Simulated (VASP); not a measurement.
# WS2 in VASP: single point with PBE+D3(BJ)

Aim: the single point of WS2 with PBE+D3(BJ).

Program: VASP 6.6.1. These are calculated values, not measurements. Logs are shortened: lines on timing, memory, paths and dates and some standing lists are left out, and cuts for length are marked.

## (1) The cell of the first run

The cell holds a slab with vacuum, 12 atoms: a = 3.154 Å, b = 3.154 Å, c = 68.730 Å, α = 90.00°, β = 90.00°, γ = 120.00°.

## (2) Single point, PBE+D3(BJ) (a layer taken out of the bulk)

File INCAR:

```
SYSTEM = WS2
ALGO = Normal ; DIPOL = 0.5 0.5 0.500
EDIFF = 1E-6 ; ENCUT = 520
GGA = PE ; IDIPOL = 3
ISIF = 2 ; ISMEAR = 0
IVDW = 12 ; LASPH = .TRUE.
LCHARG = .TRUE. ; LDIPOL = .TRUE.
LELF = .TRUE. ; LREAL = .FALSE.
LVACPOTAV = .TRUE. ; LVHAR = .TRUE.
LWAVE = .FALSE. ; NBANDS = 64
NELM = 100 ; PREC = Accurate
SIGMA = 0.1
```

File KPOINTS:

```
k-points
0
G
  6 6 1
  0 0 0
```

File POSCAR:

```
WS2
1.0
    3.1537892982      0.0000000000      0.0000000000
   -1.5768946491      2.7312616505      0.0000000000
    0.0000000000      0.0000000000     68.7295150214
S W
8 4
Direct
    0.3333333333      0.6666666667      0.3445736340
    0.3333333333      0.6666666667      0.3904028478
    0.6666666667      0.3333333333      0.4329148068
    0.6666666667      0.3333333333      0.4787440205
    0.3333333333      0.6666666667      0.5212559795
    0.3333333333      0.6666666667      0.5670851932
    0.6666666667      0.3333333333      0.6095971522
    0.6666666667      0.3333333333      0.6554263660
    0.6666666667      0.3333333333      0.3674882409
    0.3333333333      0.6666666667      0.4558294136
    0.6666666667      0.3333333333      0.5441705864
    0.3333333333      0.6666666667      0.6325117591
```

Potentials or basis: VASP PAW PBE potentials, release 64 (S, W_sv).

Started as:

```sh
> cat potpaw_PBE.64/S/POTCAR potpaw_PBE.64/W_sv/POTCAR > POTCAR
> mpirun -np 1 vasp_std > vasp.out
```

OUTCAR:

```text
SYSTEM = WS2
   EDIFF = 1E-6
   ENCUT = 520
   GGA = PE
   ISIF = 2
   ISMEAR = 0
   IVDW = 12
   LASPH = .TRUE.
   LREAL = .FALSE.
   NELM = 100
   PREC = Accurate
 IVDW          = 12

 ion  position               nearest neighbor table
   1  0.333  0.667  0.345-   9 2.41   9 2.41   9 2.41
   2  0.333  0.667  0.390-   9 2.41   9 2.41   9 2.41
   3  0.667  0.333  0.433-  10 2.41  10 2.41  10 2.41
   4  0.667  0.333  0.479-  10 2.41  10 2.41  10 2.41
   5  0.333  0.667  0.521-  11 2.41  11 2.41  11 2.41
   6  0.333  0.667  0.567-  11 2.41  11 2.41  11 2.41
   7  0.667  0.333  0.610-  12 2.41  12 2.41  12 2.41
   8  0.667  0.333  0.655-  12 2.41  12 2.41  12 2.41
   9  0.667  0.333  0.367-   2 2.41   1 2.41   2 2.41   1 2.41   2 2.41   1 2.41
  10  0.333  0.667  0.456-   3 2.41   3 2.41   3 2.41   4 2.41   4 2.41   4 2.41
  11  0.667  0.333  0.544-   6 2.41   6 2.41   6 2.41   5 2.41   5 2.41   5 2.41
  12  0.333  0.667  0.633-   7 2.41   8 2.41   7 2.41   8 2.41   7 2.41   8 2.41

  LATTYP: Found a hexagonal cell.
 ALAT       =     3.1537892982
 C/A-ratio  =    21.7926781160

  Lattice vectors:

 A1 = (   3.1537892982,   0.0000000000,   0.0000000000)
 A2 = (  -1.5768946491,   2.7312616505,   0.0000000000)
 A3 = (   0.0000000000,   0.0000000000,  68.7295150214)

Analysis of symmetry for initial positions (statically):
=====================================================================
 Subroutine PRICEL returns:
 Original cell was already a primitive cell.

 Routine SETGRP: Setting up the symmetry group for a
 hexagonal supercell.

 Subroutine GETGRP returns: Found 12 space group operations
 (whereof 12 operations were pure point group operations)
 out of a pool of 24 trial point group operations.

The static configuration has the point symmetry D_3d.

Analysis of symmetry for dynamics (positions and initial velocities):
=====================================================================
 Subroutine PRICEL returns:
 Original cell was already a primitive cell.

 Routine SETGRP: Setting up the symmetry group for a
 hexagonal supercell.

 Subroutine GETGRP returns: Found 12 space group operations
 (whereof 12 operations were pure point group operations)
 out of a pool of 24 trial point group operations.

The dynamic configuration has the point symmetry D_3d.

 Subroutine INISYM returns: Found 12 space group operations
 (whereof 12 operations are pure point group operations),
 and found     1 'primitive' translations

[... 113 lines left out ...]
   IALGO  =     38    algorithm
   IMIX   =      4    mixing-type and parameters
     AMIX     =   0.40;   BMIX     =  1.00
     AMIX_MAG =   1.60;   BMIX_MAG =  1.00
  volume/ion in A,a.u.               =      49.34       332.93
  Fermi-wavevector in a.u.,A,eV,Ry     =   0.916867  1.732627 11.437663  0.840645
  Thomas-Fermi vector in A             =   2.041771
   LORBIT       =      0    0 simple, 1 ext, 2 COOP (PROOUT), +10 PAW based schemes
   GGA     = PE    functional components
   LHFCALC =     F    Hartree Fock is set to
   AEXX    =    0.0000 exact exchange contribution
   IVDW    =    12    specifies the selected vdW correction
   LEPSILON=     F    determine dielectric tensor
   LRPA    =     F    only Hartree local field effects (RPA)
 non-spin polarized calculation
 Gauss-broadening in eV      SIGMA  =   0.10
  energy-cutoff  :      520.00
  volume of cell :      592.02
 maximum number of plane-waves:     15980
 NGX is ok and might be reduce to    24

 dipolmoment           0.000000      0.000000     -0.000000 electrons x Angstroem

 number of electron     103.9999985 magnetization

 dipolmoment           0.000000      0.000000      0.000000 electrons x Angstroem

 Free energy of the ion-electron system (eV)
  ---------------------------------------------------
  ext. energy  EPLUGINS =         0.00000000
  ---------------------------------------------------
  free energy    TOTEN  =       -94.42671715 eV

  energy without entropy =      -94.42671715  energy(sigma->0) =      -94.42671715

 E-fermi :  -0.0439     XC(G=0):  -4.1060

 val. band max:       -0.5709055689   @ k =   0.0000   0.0000   0.0000
 cond. band min:       0.4852598300   @ k =   0.1667   0.1667   0.0000
 fundamental gap:      1.0561653989
 Fermi energy:        -0.0439475543

 k-point     1 :       0.0000    0.0000    0.0000
  band No.  band energies     occupation
      1     -75.1511      2.00000
      2     -75.1511      2.00000
      3     -75.1477      2.00000
      4     -75.1477      2.00000
      5     -39.4116      2.00000
      6     -39.4115      2.00000
[... 458 lines left out ...]
     63       2.8971      0.00000
     64       2.8971      0.00000

------------------------ aborting loop because EDIFF is reached ----------------------------------------

 vacuum level on the upper side and lower side of the slab       (xc-potential included)        -0.148        -0.148

 Edisp (eV)   -4.83080

 E8    (eV) :    -2.0644

  FORCE on cell =-STRESS in cart. coord.  units (eV):
  Direction    XX          YY          ZZ          XY          YZ          ZX
  --------------------------------------------------------------------------------------
  -------------------------------------------------------------------------------------
  Total       0.25384     0.25384     0.22800    -0.00000     0.00000     0.00000
  in kB       0.68695     0.68695     0.61702    -0.00000     0.00000     0.00000
  external pressure =        0.66 kB  Pullay stress =        0.00 kB

 VOLUME and BASIS-vectors are now :
 -----------------------------------------------------------------------------
  energy-cutoff  :      520.00
  volume of cell :      592.02
      direct lattice vectors                 reciprocal lattice vectors
     3.153789298  0.000000000  0.000000000     0.317078887  0.183065581  0.000000000
    -1.576894649  2.731261651  0.000000000     0.000000000  0.366131161  0.000000000
     0.000000000  0.000000000 68.729515021     0.000000000  0.000000000  0.014549790

 POSITION                                       TOTAL-FORCE (eV/Angst)
 -----------------------------------------------------------------------------------
     -0.00000      1.82084     23.68238        -0.000000      0.000000     -0.055742
     -0.00000      1.82084     26.83220         0.000000      0.000000      0.021773
      1.57689      0.91042     29.75402         0.000000     -0.000000     -0.004086
      1.57689      0.91042     32.90384        -0.000000      0.000000      0.006025
     -0.00000      1.82084     35.82567        -0.000000     -0.000000     -0.006025
     -0.00000      1.82084     38.97549        -0.000000      0.000000      0.004086
      1.57689      0.91042     41.89732        -0.000000     -0.000000     -0.021773
      1.57689      0.91042     45.04714        -0.000000      0.000000      0.055742
      1.57689      0.91042     25.25729         0.000000      0.000000      0.029666
     -0.00000      1.82084     31.32893         0.000000     -0.000000      0.001416
      1.57689      0.91042     37.40058        -0.000000      0.000000     -0.001416
     -0.00000      1.82084     43.47223        -0.000000      0.000000     -0.029666
 -----------------------------------------------------------------------------------
    total drift:                                0.000000      0.000000      0.000000

  FREE ENERGIE OF THE ION-ELECTRON SYSTEM (eV)
  ---------------------------------------------------
  free  energy   TOTEN  =       -99.2575132661 eV

  energy  without entropy=      -99.2575132661  energy(sigma->0) =      -99.25751327

 vacuum level on the upper side and lower side of the slab         4.497         4.497
```

stdout:

```text
POSCAR found type information on POSCAR S W
 POSCAR found :  2 types and      12 ions
 scaLAPACK will be used
 LDA part: xc-table for (Slater+PW92), standard interpolation
 -----------------------------------------------------------------------------
|                                                                             |
|           W    W    AA    RRRRR   N    N  II  N    N   GGGG   !!!           |
|           W    W   A  A   R    R  NN   N  II  NN   N  G    G  !!!           |
|           W    W  A    A  R    R  N N  N  II  N N  N  G       !!!           |
|           W WW W  AAAAAA  RRRRR   N  N N  II  N  N N  G  GGG   !            |
|           WW  WW  A    A  R   R   N   NN  II  N   NN  G    G                |
|           W    W  A    A  R    R  N    N  II  N    N   GGGG   !!!           |
|                                                                             |
|     One of the lattice vectors is very long (>50 A), but AMIN is rather     |
|     large. This can spoil convergence since charge sloshing might occur     |
|     along the long lattice vector. If problems with convergence are         |
|     observed, try to decrease AMIN to a smaller value (e.g. 0.01).          |
|     Note: This warning only applies if the self-consistency cycle is        |
|     used.                                                                   |
|                                                                             |
 -----------------------------------------------------------------------------

 POSCAR, INCAR and KPOINTS ok, starting setup
 FFT: planning ... GRIDC
 FFT: planning ... GRID_SOFT
 FFT: planning ... GRID
 WAVECAR not read
 entering main loop
```

Run time: 8.3 min. Hardware: 1 thread of Intel Xeon Platinum 8175M at 2.50GHz (Skylake/Cascade Lake), shared host; peak memory 0.69 GiB.

What came out:

```
Free energy                            : -99.2575 eV
Largest force                          : 0.056 eV/Å
Band gap on the k mesh                 : 1.06 eV (least direct gap 1.86 eV)
Dispersion energy per atom             : -0.403 eV
Ionisation potential of the upper face : 5.07 eV
```

Forces on the atoms (eV/Å):
```
S    0.000  0.000 -0.056
S    0.000  0.000  0.022
S    0.000  0.000 -0.004
S    0.000  0.000  0.006
S    0.000  0.000 -0.006
S    0.000  0.000  0.004
S    0.000  0.000 -0.022
S    0.000  0.000  0.056
W    0.000  0.000  0.030
W    0.000  0.000  0.001
W    0.000  0.000 -0.001
W    0.000  0.000 -0.030
```

Caveat: the cell differs from its parent crystal (a layer taken out of the bulk); spin-orbit coupling is left out, which moves the levels of the heavy elements.
